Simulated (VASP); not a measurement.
A run of VASP 6.6.1 is set up as follows.

The input POSCAR:

```
CsH
1.0
    0.1421992977      3.5325186762      3.5325186762
    3.5325186762      0.1421992977      3.5325186762
    3.5325186762      3.5325186762      0.1421992977
Cs H
1 1
Direct
    0.0039655120      0.0039655120      0.0039655120
    0.2460344880      0.2460344880      0.2460344880
```

Contents of INCAR.step1:

```
PREC = Accurate
ENCUT = 520
ISMEAR = 0
SIGMA = 0.01
LREAL = False
LASPH = True
NELM = 80
NBANDS = 12
GGA = PE
ALGO = Normal
EDIFF = 1E-4
LWAVE = True
LCHARG = False
```

File INCAR.step2:

```
PREC = Accurate
ENCUT = 520
EDIFF = 1E-6
ISMEAR = 0
SIGMA = 0.01
LREAL = False
LASPH = True
NELM = 80
ALGO = Normal
ISIF = 2
LWAVE = False
LCHARG = True
METAGGA = R2SCAN
LMIXTAU = True
LELF = True
LVHAR = True
NBANDS = 12
ISTART = 1
```

KPOINTS

```
regular mesh
0
Gamma
  6 6 6
```

Potentials or basis: VASP PAW PBE potentials, release 64 (Cs_sv, H).

Launch:

```console
$ cat potpaw_PBE.64/Cs_sv/POTCAR potpaw_PBE.64/H/POTCAR > POTCAR
$ cp INCAR.step1 INCAR
$ mpirun -np 1 vasp_std > vasp.out
$ cp INCAR.step2 INCAR
$ mpirun -np 1 vasp_std > vasp.out
```

**Question.** What does it give for the band gap on the k mesh?

**Answer.** 3.13 eV (least direct gap 3.17 eV).

**Question.** Predict the pressure.

**Answer.** 0.2 GPa.

Forces on the atoms (eV/Å):
```
Cs   0.002  0.002  0.002
H   -0.002 -0.002 -0.002
```

Caveat: the cell differs from its parent crystal (epitaxial 111 strain -3.0%); the structure was generated, so it needn't be the stable form of CsH; the PAW data sets were made with another functional, which shifts forces and pressure a little; spin-orbit coupling is left out, which moves the levels of the heavy elements. A k mesh can miss the band edges.

Time and hardware: the r2SCAN single point behind this (2 atoms in its input) took 63 s of wall time on one MPI rank of Intel Xeon 6975P-C (Granite Rapids). The host was shared, so the time is rough.
